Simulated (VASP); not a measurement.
Input of a VASP 6.6.1 run:

The input INCAR:

```
ALGO = Normal
EDIFF = 1E-6
ENCUT = 500
GGA_COMPAT = F
ISIF = 2
ISMEAR = 0
LASPH = T
LCHARG = F
LREAL = F
LWAVE = F
NBANDS = 21
NELM = 120
PREC = Accurate
SIGMA = 0.01
```

File KPOINTS:

```
k-points
0
Gamma
  10 10 10
```

Contents of POSCAR:

```
Sn
1.0
    0.0000000000      3.2371443709      3.2371443709
    3.2371443709      0.0000000000      3.2371443709
    3.2371443709      3.2371443709      0.0000000000
Sn
2
Direct
    0.0000000000      0.0000000000      0.0000000000
    0.2500000000      0.2500000000      0.2500000000
```

Potentials or basis: VASP PAW LDA potentials, release 64 (Sn_d).

Launch:

```sh
$ cat potpaw_LDA.64/Sn_d/POTCAR > POTCAR
$ mpirun -np 1 vasp_std > vasp.out
```

(1) Estimate the band gap on the k mesh.

(2) Predict the pressure.

## Answers

(1) zero (bands 14 and 15 overlap by 0.17 eV).

(2) 0.0 GPa.

Caveat: spin-orbit coupling is left out, which moves the levels of the heavy elements.

Timing: the LDA single point behind this (2 atoms in its input) took 50 s of wall time on one MPI rank of Intel Xeon 8481C. The host was shared with other jobs, which can slow a run.
